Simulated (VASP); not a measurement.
# Yb (P6/mmm) in VASP: single point with PBEsol

Aim: the single point of Yb with PBEsol.

Everything below comes from runs of VASP 6.6.1. Logs are shortened: lines on timing, memory, paths and dates and some standing lists are left out, and cuts for length are marked.

## (1) The cell of the first run

Symmetry: P6/mmm, No. 191, hexagonal system. The conventional cell has a = 5.798 Å, b = 5.798 Å, c = 3.442 Å, α = 90.00°, β = 90.00°, γ = 120.00°. Yb (site symmetry 6/mmm) has 14 Yb at 3.44 to 3.76 Å within 4.5 Å. Yb (site symmetry -6m2) has 11 Yb at 3.35 to 3.76 Å within 4.4 Å.

This isn't the form of Yb at room conditions, which is fcc.

## (2) Single point, PBEsol (33.40 Å³/atom)

File INCAR:

```
SYSTEM = Yb
ALGO     = All            ! electronic algorithm
EDIFF    = 1E-6           ! SCF threshold, eV
ENCUT    = 690            ! plane-wave cutoff, eV
GGA      = PS             ! functional
GGA_COMPAT= .False.      
ISEARCH  = 1            
ISIF     = 2              ! what is computed and relaxed
ISMEAR   = -1             ! smearing method
KPAR     = 4            
LASPH    = .True.         ! aspherical terms in the spheres
LCHARG   = .True.         ! write CHGCAR
LMAXMIX  = 6              ! l up to which the mixer works
LREAL    = .False.        ! projectors in reciprocal space
LVHAR    = .True.       
LWAVE    = .False.        ! write WAVECAR
NBANDS   = 43             ! bands
NELM     = 300            ! most SCF steps
PREC     = Accurate       ! precision mode
SIGMA    = 0.1            ! smearing width, eV
```

File KPOINTS:

```
k-points
0
Gamma
  7 7 11
  0 0 0
```

File POSCAR:

```
Yb
1.0
    5.7981647309      0.0000000000      0.0000000000
   -2.8990823654      5.0213579523      0.0000000000
    0.0000000000      0.0000000000      3.4420795382
Yb
3
Direct
    1.0000000000      1.0000000000      0.0000000000
    0.3333333333      0.6666666667      0.5000000000
    0.6666666667      0.3333333333      0.5000000000
```

Potentials or basis: VASP PAW PBE potentials, release 64 (Yb).

Started as:

```bash
cat potpaw_PBE.64/Yb/POTCAR > POTCAR
mpirun -np 4 vasp_std > vasp.out
```

OUTCAR:

```text
SYSTEM = Yb
   EDIFF = 1E-6
   ENCUT = 690
   GGA = PS
   ISIF = 2
   ISMEAR = -1
   LASPH = .True.
   LREAL = .False.
   NELM = 300
   PREC = Accurate

 ion  position               nearest neighbor table
   1  0.000  0.000  0.000-   2 3.76   3 3.76   2 3.76   3 3.76   2 3.76   2 3.76   3 3.76   3 3.76
                             3 3.76   3 3.76   2 3.76   2 3.76
   2  0.333  0.667  0.500-   3 3.35   3 3.35   3 3.35   1 3.76   1 3.76   1 3.76   1 3.76   1 3.76
                             1 3.76
   3  0.667  0.333  0.500-   2 3.35   2 3.35   2 3.35   1 3.76   1 3.76   1 3.76   1 3.76   1 3.76
                             1 3.76

  LATTYP: Found a hexagonal cell.
 ALAT       =     5.7981647309
 C/A-ratio  =     0.5936498354

  Lattice vectors:

 A1 = (   5.7981647309,   0.0000000000,   0.0000000000)
 A2 = (  -2.8990823654,   5.0213579523,   0.0000000000)
 A3 = (   0.0000000000,   0.0000000000,   3.4420795382)

Analysis of symmetry for initial positions (statically):
=====================================================================
 Subroutine PRICEL returns:
 Original cell was already a primitive cell.

 Routine SETGRP: Setting up the symmetry group for a
 hexagonal supercell.

 Subroutine GETGRP returns: Found 24 space group operations
 (whereof 24 operations were pure point group operations)
 out of a pool of 24 trial point group operations.

The static configuration has the point symmetry D_6h.

Analysis of symmetry for dynamics (positions and initial velocities):
=====================================================================
 Subroutine PRICEL returns:
 Original cell was already a primitive cell.

 Routine SETGRP: Setting up the symmetry group for a
 hexagonal supercell.

 Subroutine GETGRP returns: Found 24 space group operations
 (whereof 24 operations were pure point group operations)
 out of a pool of 24 trial point group operations.

The dynamic configuration has the point symmetry D_6h.

 Subroutine INISYM returns: Found 24 space group operations
 (whereof 24 operations are pure point group operations),
 and found     1 'primitive' translations

----------------------------------------------------------------------------------------

                                     Primitive cell

  volume of cell :     100.2150

  direct lattice vectors                    reciprocal lattice vectors
     5.798164731  0.000000000  0.000000000     0.172468367  0.099574658  0.000000000
    -2.899082365  5.021357952  0.000000000     0.000000000  0.199149316  0.000000000
     0.000000000  0.000000000  3.442079538     0.000000000  0.000000000  0.290522049

  length of vectors
     5.798164731  5.798164731  3.442079538     0.199149316  0.199149316  0.290522049

  position of ions in fractional coordinates (direct lattice)
     0.000000000  0.000000000  0.000000000
     0.333333333  0.666666667  0.500000000
     0.666666667  0.333333333  0.500000000

  ion indices of the primitive-cell ions
   primitive index   ion index
                 1           1
                 2           2
                 3           3

----------------------------------------------------------------------------------------

 KPOINTS: k-points

Automatic generation of k-mesh.
 Grid dimensions read from file:
 generate k-points for:    7    7   11

 Generating k-lattice:

  Cartesian coordinates                     Fractional coordinates (reciprocal lattice)
     0.024638338  0.014224951  0.000000000     0.142857143  0.000000000  0.000000000
     0.000000000  0.028449902  0.000000000     0.000000000  0.142857143  0.000000000
     0.000000000  0.000000000  0.026411095     0.000000000  0.000000000  0.090909091

  Length of vectors
     0.028449902  0.028449902  0.026411095

  Shift w.r.t. Gamma in fractional coordinates (k-lattice)
     0.000000000  0.000000000  0.000000000

 Subroutine IBZKPT returns following result:
 ===========================================

 Found     48 irreducible k-points:

 Following reciprocal coordinates:
            Coordinates               Weight
  0.000000  0.000000  0.000000      1.000000
  0.142857 -0.000000  0.000000      6.000000
  0.285714 -0.000000  0.000000      6.000000
  0.428571 -0.000000  0.000000      6.000000
  0.142857  0.142857  0.000000      6.000000
  0.285714  0.142857  0.000000     12.000000
[... 16 lines left out ...]
  0.428571  0.142857  0.181818     12.000000
  0.285714  0.285714  0.181818     12.000000
 [... further k-points ...]
   k-points           NKPTS =     48   k-points in BZ     NKDIM =     48   number of bands    NBANDS=     43
   number of dos      NEDOS =    301   number of ions     NIONS =      3
   total plane-waves  NPLWV =  75000
   dimension x,y,z NGX =    50 NGY =   50 NGZ =   30
   dimension x,y,z NGXF=   100 NGYF=  100 NGZF=   60
   ions per type =               3
   NGX,Y,Z   is equivalent  to a cutoff of  14.34, 14.34, 14.49 a.u.
   NGXF,Y,Z  is equivalent  to a cutoff of  28.67, 28.67, 28.98 a.u.
 SYSTEM =  Yb
   PREC   = accura    normal or accurate (medium, high low for compatibility)
   ISTART =      0    job   : 0-new  1-cont  2-samecut
   ICHARG =      2    charge: 1-file 2-atom 10-const
   ISPIN  =      1    spin polarized calculation?
   LNONCOLLINEAR =      F non collinear calculations
   LSORBIT =      F    spin-orbit coupling
   LASPH  =      T    aspherical Exc in radial PAW
   ENCUT  =  690.0 eV  50.71 Ry    7.12 a.u.  12.42 12.42  7.37*2*pi/ulx,y,z
   NELM   =    300;   NELMIN=  2; NELMDL= -5     # of ELM steps
   EDIFF  = 0.1E-05   stopping-criterion for ELM
   LREAL  =      F    real-space projection
   EDIFFG = 0.1E-04   stopping-criterion for IOM
   NSW    =      0    number of steps for IOM
   IBRION =     -1    ionic relax: 0-MD 1-quasi-New 2-CG
   NFREE  =      0    steps in history (QN), initial steepest desc. (CG)
   ISIF   =      2    stress and relaxation
   ISYM   =      2    0-nonsym 1-usesym 2-fastsym
   POTIM  = 0.5000    time-step for ionic-motion
   TEBEG  =    0.0;   TEEND  =   0.0 temperature during run
   PSTRESS=    0.0 pullay stress
   NELECT =      72.0000    total number of electrons
   NUPDOWN=      -1.0000    fix difference up-down
   EMIN   =  10.00;   EMAX   =-10.00  energy-range for DOS
   EFERMI =   0.00;   METHOD = LEGACY
   ISMEAR =    -1;   SIGMA  =   0.10  broadening in eV -4-tet -1-fermi 0-gaus
   EFERMI_NEDOS =   21; number of points for ismear=-14 and -15
   IALGO  =     58    algorithm
   IMIX   =      4    mixing-type and parameters
     AMIX     =   0.40;   BMIX     =  1.00
     AMIX_MAG =   1.60;   BMIX_MAG =  1.00
  volume/ion in A,a.u.               =      33.40       225.43
  Fermi-wavevector in a.u.,A,eV,Ry     =   1.466250  2.770811 29.251029  2.149890
  Thomas-Fermi vector in A             =   2.582010
   LORBIT       =      0    0 simple, 1 ext, 2 COOP (PROOUT), +10 PAW based schemes
   GGA     = PS    functional components
   LHFCALC =     F    Hartree Fock is set to
   AEXX    =    0.0000 exact exchange contribution
   IVDW    =     0    specifies the selected vdW correction
   LEPSILON=     F    determine dielectric tensor
   LRPA    =     F    only Hartree local field effects (RPA)
 non-spin polarized calculation
  energy-cutoff  :      690.00
  volume of cell :      100.21
 maximum number of plane-waves:      4159
 NGX is ok and might be reduce to    50

 number of electron      71.9999998 magnetization

 Free energy of the ion-electron system (eV)
  ---------------------------------------------------
  ext. energy  EPLUGINS =         0.00000000
  ---------------------------------------------------
  free energy    TOTEN  =       -11.69074933 eV

  energy without entropy =      -11.42247501  energy(sigma->0) =      -11.55661217

 E-fermi :   1.6643     XC(G=0):  -9.8999

 val. band max:        1.6452403937   @ k =   0.2857  -0.0000   0.4545
 cond. band min:       1.6753190877   @ k =   0.0000   0.0000   0.2727
 fundamental gap:      0.0300786940
 Fermi energy:         1.6642888176

 k-point     1 :       0.0000    0.0000    0.0000
  band No.  band energies     occupation
      1     -50.1150      2.00000
      2     -50.0803      2.00000
      3     -50.0736      2.00000
      4     -22.6009      2.00000
      5     -22.6009      2.00000
      6     -22.4409      2.00000
[... 35 lines left out ...]
     42       5.0917      0.00000
     43       5.7005      0.00000

 k-point     2 :       0.1429   -0.0000    0.0000
  band No.  band energies     occupation
      1     -50.1133      2.00000
      2     -50.0818      2.00000
      3     -50.0739      2.00000
      4     -22.6209      2.00000
      5     -22.6041      2.00000
      6     -22.4152      2.00000
[... 35 lines left out ...]
     42       4.8372      0.00000
     43       5.7259      0.00000

 k-point     3 :       0.2857   -0.0000    0.0000
  band No.  band energies     occupation
      1     -50.1087      2.00000
      2     -50.0857      2.00000
      3     -50.0745      2.00000
      4     -22.6542      2.00000
      5     -22.5886      2.00000
      6     -22.3647      2.00000
[... 35 lines left out ...]
     42       4.4777      0.00000
     43       5.3668      0.00000

 k-point     4 :       0.4286   -0.0000    0.0000
  band No.  band energies     occupation
      1     -50.1032      2.00000
      2     -50.0906      2.00000
      3     -50.0751      2.00000
      4     -22.6751      2.00000
      5     -22.5421      2.00000
      6     -22.4049      2.00000
[... 863 lines left out ...]
     42       4.0838      0.00000
     43       4.6735      0.00000

 k-point    23 :       0.4286    0.1429    0.1818
  band No.  band energies     occupation
      1     -50.0966      2.00000
      2     -50.0882      2.00000
      3     -50.0711      2.00000
      4     -22.6461      2.00000
      5     -22.5281      2.00000
      6     -22.4379      2.00000
[... 35 lines left out ...]
     42       4.0188      0.00000
     43       4.5041      0.00000

 k-point    24 :       0.2857    0.2857    0.1818
  band No.  band energies     occupation
      1     -50.0954      2.00000
      2     -50.0893      2.00000
      3     -50.0713      2.00000
      4     -22.6393      2.00000
      5     -22.5226      2.00000
      6     -22.4559      2.00000
[... 35 lines left out ...]
     42       3.7963      0.00000
     43       4.6427      0.00000

 [... further k-points ...]

------------------------ aborting loop because EDIFF is reached ----------------------------------------

  FORCE on cell =-STRESS in cart. coord.  units (eV):
  Direction    XX          YY          ZZ          XY          YZ          ZX
  --------------------------------------------------------------------------------------
  -------------------------------------------------------------------------------------
  Total       -0.6416350     -0.6416350     -0.5995300     -0.0000000     -0.0000000      0.0000000
  in kB      -10.2580773    -10.2580773     -9.5849288     -0.0000000     -0.0000000      0.0000000
  external PRESSURE =     -10.0336944 kB  Pullay stress =       0.0000000 kB

 VOLUME and BASIS-vectors are now :
 -----------------------------------------------------------------------------
  energy-cutoff  :      690.00
  volume of cell :      100.21
      direct lattice vectors                 reciprocal lattice vectors
     5.798164731  0.000000000  0.000000000     0.172468367  0.099574658  0.000000000
    -2.899082365  5.021357952  0.000000000     0.000000000  0.199149316  0.000000000
     0.000000000  0.000000000  3.442079538     0.000000000  0.000000000  0.290522049

 POSITION                                       TOTAL-FORCE (eV/Angst)
 -----------------------------------------------------------------------------------
      0.00000      0.00000      0.00000         0.000000      0.000000      0.000000
     -0.00000      3.34757      1.72104         0.000000      0.000000     -0.000000
      2.89908      1.67379      1.72104        -0.000000     -0.000000      0.000000
 -----------------------------------------------------------------------------------
    total drift:                                0.000000     -0.000000      0.000000

  FREE ENERGIE OF THE ION-ELECTRON SYSTEM (eV)
  ---------------------------------------------------
  free  energy   TOTEN  =       -11.6907493290 eV

  energy  without entropy=      -11.4224686917  energy(sigma->0) =      -11.55660901
```

Run time: 8.5 min. Hardware: 4 MPI ranks of Intel Xeon Platinum 8259CL at 2.50GHz (Skylake/Cascade Lake), shared host; peak memory 0.69 GiB.

What came out:

```
Free energy            : -11.6907 eV
Pressure               : -1.0 GPa
Band gap on the k mesh : zero (bands 36 and 37 overlap by 0.52 eV)
```

Caveat: the PAW data sets were made with another functional, which shifts forces and pressure a little; spin-orbit coupling is left out, which moves the levels of the heavy elements. Spin polarisation is off, so any magnetic state and its effect on volume and gap are missing.

The gap in the log of VASP goes by the Fermi energy; the results here count the filled bands.